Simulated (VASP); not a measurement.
A run of VASP 6.6.1 is set up as follows.

File INCAR:

```
SYSTEM = MnAlGe
PREC = Accurate
ENCUT = 500
EDIFF = 1E-6
ISMEAR = -1
SIGMA = 0.05
LREAL = .FALSE.
LASPH = .TRUE.
NELM = 200
ALGO = Normal
ISIF = 2
LWAVE = .FALSE.
LCHARG = .FALSE.
ISPIN = 2
MAGMOM = 2.8 2.8 0 0 0 0
LORBIT = 11
LMAXMIX = 4
GGA = CA
NBANDS = 43
GGA_COMPAT = .FALSE.
```

The input KPOINTS:

```
regular mesh
0
G
  6 6 4
  0 0 0
```

Contents of POSCAR:

```
MnAlGe
1.0
    3.9140000000      0.0000000000      0.0000000000
    0.0000000000      3.9140000000      0.0000000000
    0.0000000000      0.0000000000      5.9330000000
Mn Al Ge
2 2 2
Direct
    0.0000000000      0.0000000000      0.0000000000
    0.5000000000      0.5000000000      0.0000000000
    0.5000000000      0.0000000000      0.7270000000
    0.0000000000      0.5000000000      0.2730000000
    0.5000000000      0.0000000000      0.2800000000
    0.0000000000      0.5000000000      0.7200000000
```

Potentials or basis: VASP PAW LDA potentials, release 64 (Mn_pv, Al, Ge_d).

Command:

```console
$ cat potpaw_LDA.64/Mn_pv/POTCAR potpaw_LDA.64/Al/POTCAR potpaw_LDA.64/Ge_d/POTCAR > POTCAR
$ mpirun -np 1 vasp_std > vasp.out
```

Question: What does it give for the net moment?

Answer: 3.35 μB per cell.

Question: What does it give for the site moments?

Answer: Mn +1.68; Al -0.01; Ge -0.04 μB.

Forces on the atoms (eV/Å):
```
Mn   0.000  0.000  0.000
Mn   0.000  0.000  0.000
Al   0.000  0.000 -0.501
Al   0.000  0.000  0.501
Ge   0.000  0.000 -0.319
Ge   0.000  0.000  0.319
```

Caveat: the cell stands under tension.

Time and hardware: the LDA single point behind this (6 atoms in its input) took 3.9 min of wall time on one MPI rank of virtual AMD Turin. The host was shared with other jobs, which can slow a run.
